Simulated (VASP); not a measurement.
HfB5C2:

```
Hf B C
1.0
     3.21579    0.00000    0.00000
    -1.60789    2.78495    0.00000
     0.00000    0.00000    8.03947
Hf B C
1 5 2
Direct
  0.00000 0.00000 0.00000
  0.33333 0.66667 0.80000
  0.66667 0.33333 0.80000
  0.00000 0.00000 0.50000
  0.66667 0.33333 0.20000
  0.33333 0.66667 0.20000
  0.00000 0.00000 0.70000
  0.00000 0.00000 0.30000
```

```yaml
Program: VASP 6.6.1
Task: relaxation of cell and atoms
Functional: PBE
Potentials_or_basis: VASP PAW PBE potentials, release 64 (Hf_pv, B, C)
Cutoff: 600 eV
k_mesh: 6 × 6 × 2
Occupations: gaussian, width 0.2 eV
Spin: no spin polarisation
```

At the start: pressure -8.2 GPa; volume 9.00 Å³/atom.

How do energy, volume and symmetry change on relaxing?

Over 11 steps the energy falls by 95.8 meV/atom and the volume is 8.63 Å³/atom (-4.1 %); space group P6/mmm (No. 191, to 0.1 Å) before and after.

Step by step:
| step | energy change (eV) | largest force (eV/Å) | pressure (GPa) | volume (Å³) |
| --- | --- | --- | --- | --- |
| 1 | 0.0000 | 3.7046 | -8.23 | 72.00 |
| 2 | -0.4553 | 2.3785 | 12.47 | 67.28 |
| 3 | -0.6340 | 0.4682 | 4.00 | 68.74 |
| 4 | -0.6343 | 0.4631 | 4.33 | 68.67 |
| 5 | -0.7235 | 0.1780 | -1.64 | 70.37 |
| 6 | -0.7246 | 0.2406 | -2.35 | 70.59 |
| 7 | -0.7570 | 0.1467 | -1.65 | 69.78 |
| 8 | -0.7613 | 0.3357 | -1.15 | 69.34 |
| 9 | -0.7607 | 0.1860 | 2.34 | 68.34 |
| 10 | -0.7654 | 0.0880 | 0.51 | 68.86 |
| 11 | -0.7661 | 0.0203 | 0.00 | 69.08 |

Final structure:
```
Hf B C
1.0
     3.12313    0.00000    0.00000
    -1.56156    2.70471    0.00000
     0.00000    0.00000    8.17758
Hf B C
1 5 2
Cartesian
  0.0000 0.0000 0.0000
  0.0000 1.8031 6.4850
  1.5616 0.9016 6.4850
  0.0000 0.0000 4.0888
  1.5616 0.9016 1.6926
  0.0000 1.8031 1.6926
  0.0000 0.0000 5.5473
  0.0000 0.0000 2.6303
```

Caveat: the k points lie up to 0.39 Å⁻¹ apart in the final cell, too coarse for converged energies and pressures of a metal; an odd number of electrons without spin polarisation forces a metal; a magnetic or distorted state may lie lower.

Timing: the PBE cell relaxation behind this (8 atoms in its input) took 5.7 min of wall time on one MPI rank of Intel Xeon 8481C. The command was `mpirun -np 1 vasp_std > vasp.out`. The host was shared with other jobs, which can slow a run.
